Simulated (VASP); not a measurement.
# Bi2Te5 (R-3m) in VASP: single point with PBE

Aim: the single point of Bi2Te5 with PBE.

All numbers are computed with VASP 6.6.1; they aren't measurements. Logs are shortened: lines on timing, memory, paths and dates and some standing lists are left out, and cuts for length are marked.

### 1 The cell of the first run

Symmetry: R-3m, No. 166, trigonal system. The conventional cell has a = 4.570 Å, b = 4.570 Å, c = 39.355 Å, α = 90.00°, β = 90.00°, γ = 120.00°. Bi (site symmetry 3m) has 6 Te at 3.17 to 3.27 Å within 4.2 Å. Within 4.2 Å of Te (site symmetry 3m) lie 3 Bi at 3.17 Å and 3 Te at 3.33 Å. Within 4.3 Å of Te (site symmetry -3m) lie 6 Bi at 3.27 Å. Within 4.1 Å of Te (site symmetry 3m) lie 6 Te at 3.13 to 3.33 Å.

### 2 Single point, PBE

File INCAR:

```
SYSTEM = Bi2Te5
  PREC = Accurate
  ENCUT = 500
  EDIFF = 1E-6
  ISMEAR = 0
  SIGMA = 0.2
  LREAL = .False.
  LASPH = .True.
  NELM = 120
  ALGO = Normal
  ISIF = 2
  LWAVE = .False.
  LCHARG = .True.
  GGA = PE
  LELF = .True.
  LVHAR = .True.
  NBANDS = 39
  GGA_COMPAT = .False.
```

File KPOINTS:

```
regular mesh
0
Gamma
  4 4 4
  0 0 0
```

File POSCAR:

```
Bi2Te5
1.0
    2.2847974754      1.3191284375     13.1181814121
   -2.2847974754      1.3191284375     13.1181814121
    0.0000000000     -2.6382568749     13.1181814121
Bi Te
2 5
Direct
    0.2841027839      0.2841027839      0.2841027839
    0.7158972161      0.7158972161      0.7158972161
    0.5728772273      0.5728772273      0.5728772273
    0.4271227727      0.4271227727      0.4271227727
    0.0000000000      0.0000000000      0.0000000000
    0.1453338002      0.1453338002      0.1453338002
    0.8546661998      0.8546661998      0.8546661998
```

Potentials or basis: VASP PAW PBE potentials, release 64 (Bi_d, Te).

The run is started by

```bash
$ cat potpaw_PBE.64/Bi_d/POTCAR potpaw_PBE.64/Te/POTCAR > POTCAR
$ mpirun -np 1 vasp_std > vasp.out
```

OUTCAR:

```text
SYSTEM = Bi2Te5
   PREC = Accurate
   ENCUT = 500
   EDIFF = 1E-6
   ISMEAR = 0
   LREAL = .False.
   LASPH = .True.
   NELM = 120
   ISIF = 2
   GGA = PE

 ion  position               nearest neighbor table
   1  0.284  0.284  0.284-   3 3.17   3 3.17   3 3.17   5 3.27   5 3.27   5 3.27
   2  0.716  0.716  0.716-   4 3.17   4 3.17   4 3.17   5 3.27   5 3.27   5 3.27
   3  0.573  0.573  0.573-   1 3.17   1 3.17   1 3.17   7 3.33   7 3.33   7 3.33
   4  0.427  0.427  0.427-   2 3.17   2 3.17   2 3.17   6 3.33   6 3.33   6 3.33
   5  0.000  0.000  0.000-   2 3.27   1 3.27   2 3.27   2 3.27   1 3.27   1 3.27
   6  0.145  0.145  0.145-   7 3.13   7 3.13   7 3.13   4 3.33   4 3.33   4 3.33
   7  0.855  0.855  0.855-   6 3.13   6 3.13   6 3.13   3 3.33   3 3.33   3 3.33

  LATTYP: Found a trigonal (rhomboedric) cell.
 ALAT       =    13.3808476151
 COS(alpha) =     0.9416879692

  Lattice vectors:

 A1 = (   2.2847974754,   1.3191284375,  13.1181814121)
 A2 = (  -2.2847974754,   1.3191284375,  13.1181814121)
 A3 = (   0.0000000000,  -2.6382568749,  13.1181814121)

Analysis of symmetry for initial positions (statically):
=====================================================================
 Subroutine PRICEL returns:
 Original cell was already a primitive cell.

 Routine SETGRP: Setting up the symmetry group for a
 trigonal (rhombohedral) supercell.

 Subroutine GETGRP returns: Found 12 space group operations
 (whereof 12 operations were pure point group operations)
 out of a pool of 12 trial point group operations.

The static configuration has the point symmetry D_3d.

Analysis of symmetry for dynamics (positions and initial velocities):
=====================================================================
 Subroutine PRICEL returns:
 Original cell was already a primitive cell.

 Routine SETGRP: Setting up the symmetry group for a
 trigonal (rhombohedral) supercell.

 Subroutine GETGRP returns: Found 12 space group operations
 (whereof 12 operations were pure point group operations)
 out of a pool of 12 trial point group operations.

The dynamic configuration has the point symmetry D_3d.

 Subroutine INISYM returns: Found 12 space group operations
 (whereof 12 operations are pure point group operations),
 and found     1 'primitive' translations

[... 95 lines left out ...]
   NSW    =      0    number of steps for IOM
   IBRION =     -1    ionic relax: 0-MD 1-quasi-New 2-CG
   NFREE  =      0    steps in history (QN), initial steepest desc. (CG)
   ISIF   =      2    stress and relaxation
   ISYM   =      2    0-nonsym 1-usesym 2-fastsym
   POTIM  = 0.5000    time-step for ionic-motion
   TEBEG  =    0.0;   TEEND  =   0.0 temperature during run
   PSTRESS=    0.0 pullay stress
   NELECT =      60.0000    total number of electrons
   NUPDOWN=      -1.0000    fix difference up-down
   EMIN   =  10.00;   EMAX   =-10.00  energy-range for DOS
   EFERMI =   0.00;   METHOD = LEGACY
   ISMEAR =     0;   SIGMA  =   0.20  broadening in eV -4-tet -1-fermi 0-gaus
   EFERMI_NEDOS =   21; number of points for ismear=-14 and -15
   IALGO  =     38    algorithm
   IMIX   =      4    mixing-type and parameters
     AMIX     =   0.40;   BMIX     =  1.00
     AMIX_MAG =   1.60;   BMIX_MAG =  1.00
  volume/ion in A,a.u.               =      33.89       228.70
  Fermi-wavevector in a.u.,A,eV,Ry     =   1.035314  1.956459 14.583741  1.071875
  Thomas-Fermi vector in A             =   2.169651
   LORBIT       =      0    0 simple, 1 ext, 2 COOP (PROOUT), +10 PAW based schemes
   GGA     = PE    functional components
   LHFCALC =     F    Hartree Fock is set to
   AEXX    =    0.0000 exact exchange contribution
   IVDW    =     0    specifies the selected vdW correction
   LEPSILON=     F    determine dielectric tensor
   LRPA    =     F    only Hartree local field effects (RPA)
 non-spin polarized calculation
 Gauss-broadening in eV      SIGMA  =   0.20
  energy-cutoff  :      500.00
  volume of cell :      237.22
 maximum number of plane-waves:      6040
 NGX is ok and might be reduce to    98

 number of electron      60.0000008 magnetization

 Free energy of the ion-electron system (eV)
  ---------------------------------------------------
  ext. energy  EPLUGINS =         0.00000000
  ---------------------------------------------------
  free energy    TOTEN  =       -23.97972458 eV

  energy without entropy =      -23.87117609  energy(sigma->0) =      -23.92545034

 E-fermi :   6.4253     XC(G=0):  -9.2922

 val. band max:        6.4145911709   @ k =   0.0000   0.0000   0.0000
 cond. band min:       6.4662405800   @ k =   0.5000   0.0000   0.0000
 fundamental gap:      0.0516494091
 Fermi energy:         6.4253308272

 k-point     1 :       0.0000    0.0000    0.0000
  band No.  band energies     occupation
      1     -16.8841      2.00000
      2     -16.8841      2.00000
      3     -16.8824      2.00000
      4     -16.8824      2.00000
      5     -16.8727      2.00000
      6     -16.8727      2.00000
[... 535 lines left out ...]
     38       7.7915      0.00000
     39      11.0005      0.00000

------------------------ aborting loop because EDIFF is reached ----------------------------------------

  FORCE on cell =-STRESS in cart. coord.  units (eV):
  Direction    XX          YY          ZZ          XY          YZ          ZX
  --------------------------------------------------------------------------------------
  -------------------------------------------------------------------------------------
  Total        0.3118450      0.3118450     -0.2749379      0.0000000     -0.0000000      0.0000000
  in kB        2.1061521      2.1061521     -1.8568875      0.0000000     -0.0000000      0.0000000
  external PRESSURE =       0.7851389 kB  Pullay stress =       0.0000000 kB

 VOLUME and BASIS-vectors are now :
 -----------------------------------------------------------------------------
  energy-cutoff  :      500.00
  volume of cell :      237.22
      direct lattice vectors                 reciprocal lattice vectors
     2.284797475  1.319128438 13.118181412     0.218837777  0.126346049  0.025410026
    -2.284797475  1.319128438 13.118181412    -0.218837777  0.126346049  0.025410026
     0.000000000 -2.638256875 13.118181412     0.000000000 -0.252692099  0.025410026

 POSITION                                       TOTAL-FORCE (eV/Angst)
 -----------------------------------------------------------------------------------
      0.00000      0.00000     11.18074         0.000000      0.000000      0.013012
      0.00000      0.00000     28.17381         0.000000     -0.000000     -0.013012
      0.00000      0.00000     22.54532         0.000000     -0.000000     -0.005101
      0.00000      0.00000     16.80922         0.000000      0.000000      0.005101
      0.00000      0.00000      0.00000         0.000000     -0.000000     -0.000000
      0.00000      0.00000      5.71955         0.000000      0.000000      0.018114
      0.00000      0.00000     33.63500         0.000000     -0.000000     -0.018114
 -----------------------------------------------------------------------------------
    total drift:                               -0.000000      0.000000     -0.000000

  FREE ENERGIE OF THE ION-ELECTRON SYSTEM (eV)
  ---------------------------------------------------
  free  energy   TOTEN  =       -23.9797245841 eV

  energy  without entropy=      -23.8711760915  energy(sigma->0) =      -23.92545034
```

Wall time 14 min (1 thread of Intel Xeon 8481C, shared host); peak memory 1.5 GiB.

Results:

```yaml
Free_energy: -23.9797 eV
Pressure: 0.1 GPa
Largest_force: 0.018 eV/Å
Band_gap_on_the_k_mesh: zero (bands 30 and 31 overlap by 1.32 eV)
```

Forces in eV/Å, atoms in the order of the input:
```
Bi   0.000  0.000  0.013
Bi   0.000  0.000 -0.013
Te   0.000  0.000 -0.005
Te   0.000  0.000  0.005
Te   0.000  0.000  0.000
Te   0.000  0.000  0.018
Te   0.000  0.000 -0.018
```

Stress tensor (GPa, compression positive):
```
 0.21  0.00  0.00
 0.00  0.21  0.00
 0.00  0.00 -0.19
```

Caveat: the k points lie up to 0.40 Å⁻¹ apart, too coarse for converged energies and pressures of a metal; spin-orbit coupling is left out, which moves the levels of the heavy elements.

The gap in the log of VASP goes by the Fermi energy; the results here count the filled bands.